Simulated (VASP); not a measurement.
# Al24H3NO36: single point with PBE+D3(BJ)

System: Al24H3NO36, a slab with vacuum.

```
CELL_PARAMETERS angstrom
9.51800 0.00000 0.00000
-4.75900 8.24283 0.00000
0.00000 0.00000 21.50635
ATOMIC_POSITIONS crystal
Al 0.00000 0.00000 0.21692
Al 0.33516 0.16961 0.30509
Al 0.99982 0.00027 0.35741
Al 0.33333 0.16667 0.11625
Al 0.16667 0.33333 0.19418
Al 0.16944 0.33495 0.31717
Al 0.00000 0.50000 0.21692
Al 0.33445 0.66483 0.30509
Al 0.99973 0.49955 0.35745
Al 0.33333 0.66667 0.11625
Al 0.16667 0.83333 0.19418
Al 0.16666 0.83333 0.31777
Al 0.50000 0.00000 0.21692
Al 0.83333 0.16667 0.30593
Al 0.50045 0.00017 0.35742
Al 0.83333 0.16667 0.11625
Al 0.66667 0.33333 0.19418
Al 0.66505 0.33450 0.31717
Al 0.50000 0.50000 0.21692
Al 0.83038 0.66554 0.30509
Al 0.49999 0.50000 0.37712
Al 0.83333 0.66667 0.11625
Al 0.66667 0.83333 0.19418
Al 0.66550 0.83055 0.31717
O 0.15312 0.00000 0.15521
O 0.00000 0.15312 0.15521
O 0.34688 0.34688 0.15521
O 0.49511 0.17606 0.35948
O 0.32777 0.32240 0.35740
O 0.18096 0.00595 0.35875
O 0.01021 0.33576 0.25899
O 0.16431 0.17547 0.25837
O 0.32076 0.48769 0.25660
O 0.15312 0.50000 0.15521
O 0.00000 0.65312 0.15521
O 0.34688 0.84688 0.15521
O 0.49463 0.67223 0.35740
O 0.32499 0.81903 0.35875
O 0.18094 0.50489 0.35948
O 0.01117 0.83576 0.25872
O 0.16424 0.67542 0.25872
O 0.32459 0.98883 0.25872
O 0.65312 0.00000 0.15521
O 0.50000 0.15312 0.15521
O 0.84688 0.34688 0.15521
O 0.99653 0.17693 0.35898
O 0.82307 0.31961 0.35898
O 0.68040 0.00347 0.35898
O 0.51230 0.33307 0.25660
O 0.66423 0.17443 0.25900
O 0.82451 0.48883 0.25837
O 0.65312 0.50000 0.15521
O 0.50000 0.65312 0.15521
O 0.84688 0.84688 0.15521
O 0.99404 0.67500 0.35875
O 0.82394 0.81905 0.35948
O 0.67759 0.50536 0.35740
O 0.51117 0.83569 0.25837
O 0.66692 0.67924 0.25660
O 0.82557 0.98980 0.25900
N 0.49979 0.49992 0.46957
H 0.40331 0.50849 0.48575
H 0.60474 0.59631 0.48587
H 0.49112 0.39487 0.48581
```

```
Program                : VASP 6.6.1
Task                   : single point
Functional             : PBE
Dispersion             : D3(BJ)
Potentials or basis    : VASP PAW PBE potentials, release 64 (Al, O, N, H)
Cutoff                 : 520 eV
k mesh                 : 1 × 1 × 1
Occupations            : gaussian, width 0.03 eV
Spin                   : no spin polarisation
Dipole correction      : no
Further INCAR settings : LREAL = Auto; ALGO = Normal; EDIFF = 1e-06; NBANDS = 186; NELMDL = -8
```

```json
{"Largest force": "6.584 eV/Å", "Dispersion energy per atom": "-0.155 eV"}
```

Forces on the atoms (eV/Å):
```
Al  -0.006 -0.027 -2.469
Al   0.000  0.006  0.014
Al  -0.001 -0.005  0.035
Al   0.025  0.038  6.577
Al   0.040  0.123 -0.497
Al   0.004 -0.001  0.016
Al   0.027  0.008 -2.467
Al   0.006 -0.003  0.014
Al   0.005  0.002  0.034
Al   0.020 -0.040  6.577
Al   0.000  0.000 -0.486
Al   0.000  0.000  0.016
Al  -0.020  0.019 -2.469
Al   0.000  0.000  0.014
Al  -0.004  0.004  0.035
Al   0.000  0.000  6.584
Al  -0.127 -0.026 -0.497
Al  -0.002  0.004  0.015
Al   0.000  0.000 -1.819
Al  -0.006 -0.003  0.014
Al   0.000  0.000  0.082
Al  -0.045  0.002  6.577
Al   0.086 -0.097 -0.497
Al  -0.003 -0.003  0.016
O    1.909  0.467 -1.203
O   -1.396  1.415 -1.212
O   -0.517 -1.971 -1.351
O   -0.013  0.021 -0.015
O   -0.004 -0.014 -0.019
O    0.027  0.004 -0.016
O    0.000  0.001  0.004
O   -0.002  0.005  0.001
O   -0.003  0.001  0.002
O    1.818  0.506 -1.304
O   -1.359  1.420 -1.203
O   -0.550 -1.887 -1.203
O   -0.010  0.011 -0.019
O   -0.010 -0.026 -0.016
O    0.025  0.000 -0.015
O    0.002 -0.003  0.002
O    0.002  0.002  0.002
O   -0.003  0.000  0.002
O    1.924  0.501 -1.212
O   -1.347  1.321 -1.304
O   -0.527 -1.917 -1.212
O   -0.014  0.025 -0.019
O   -0.015 -0.025 -0.019
O    0.029  0.000 -0.019
O    0.001 -0.003  0.002
O   -0.001  0.001  0.003
O   -0.003 -0.003  0.001
O    1.966  0.538 -1.351
O   -1.448  1.434 -1.351
O   -0.470 -1.827 -1.304
O   -0.017  0.022 -0.016
O   -0.012 -0.021 -0.015
O    0.014  0.003 -0.019
O    0.005 -0.001  0.001
O    0.002  0.002  0.002
O    0.000 -0.001  0.003
N    0.000  0.000  0.028
H    0.012  0.000 -0.017
H   -0.006 -0.011 -0.017
H   -0.006  0.010 -0.017
```

Levels at points of the mesh, in eV from the Fermi level:
```
           k point  band 144  band 145  band 146  band 147  band 148  band 149  band 150  band 151  band 152  band 153
(0.00, 0.00, 0.00)     -0.52     -0.52     -0.48     -0.16     -0.16      0.27      0.68      0.71      0.71      3.18
```

Run time: 26 min on 1 thread of Oxide Virtual Turin-like Processor, with other jobs on the host, peak memory 1.5 GiB.

Caveat: the k points lie up to 0.76 Å⁻¹ apart; there is no dipole correction, which matters where the two faces differ.
